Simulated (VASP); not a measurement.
Write the native input for VASP 6.6.1 that does the following.

```yaml
Task: single point
Functional: PBE
Potentials_or_basis: VASP PAW PBE potentials, release 64 (Hf_pv, S)
Cutoff: 400 eV
k_mesh: 6 × 6 × 1
Occupations: gaussian, width 0.01 eV
Spin: no spin polarisation
Dipole_correction: yes
Further_INCAR_settings: ALGO = Normal; EDIFF = 1e-06; NBANDS = 18; NELMDL = -8
```

The structure of HfS2 lies in POSCAR:

```
HfS2
1.0
    3.6489762834      0.0000000000      0.0000000000
   -1.8244881417      3.1601061592      0.0000000000
    0.0000000000      0.0000000000     30.4302746848
Hf S
1 2
Direct
    0.0000000000      0.0000000000      0.2957580927
    0.3333333333      0.6666666667      0.3428010990
    0.6666666667      0.3333333333      0.2487150863
```

One way to write it, as run:

INCAR

```
SYSTEM = HfS2
ALGO     = Normal         ! electronic algorithm
DIPOL    = 0.5 0.5 0.296
EDIFF    = 1E-6           ! SCF threshold, eV
ENCUT    = 400            ! plane-wave cutoff, eV
GGA      = PE             ! functional
GGA_COMPAT= .False.      
IDIPOL   = 3            
ISIF     = 2              ! what is computed and relaxed
ISMEAR   = 0              ! smearing method
LASPH    = .True.         ! aspherical terms in the spheres
LCHARG   = .False.        ! write CHGCAR
LDIPOL   = .True.       
LREAL    = .False.        ! projectors in reciprocal space
LWAVE    = .False.        ! write WAVECAR
NBANDS   = 18             ! bands
NELM     = 120            ! most SCF steps
NELMDL   = -8           
PREC     = Accurate       ! precision mode
SIGMA    = 0.01           ! smearing width, eV
```

KPOINTS

```
k-points
0
Gamma
  6 6 1
  0 0 0
```

Potentials or basis: VASP PAW PBE potentials, release 64 (Hf_pv, S).

Run with:

```console
$ cat potpaw_PBE.64/Hf_pv/POTCAR potpaw_PBE.64/S/POTCAR > POTCAR
$ mpirun -np 1 vasp_std > vasp.out
```

Results of the run:

```
Largest force          : 0.118 eV/Å
Band gap on the k mesh : 1.35 eV (least direct gap 2.09 eV)
```

Caveat: spin-orbit coupling is left out, which moves the levels of the heavy elements.

Wall time 54 s on 1 thread of Intel Xeon 8481C, with other jobs on the host, peak memory 0.32 GiB.
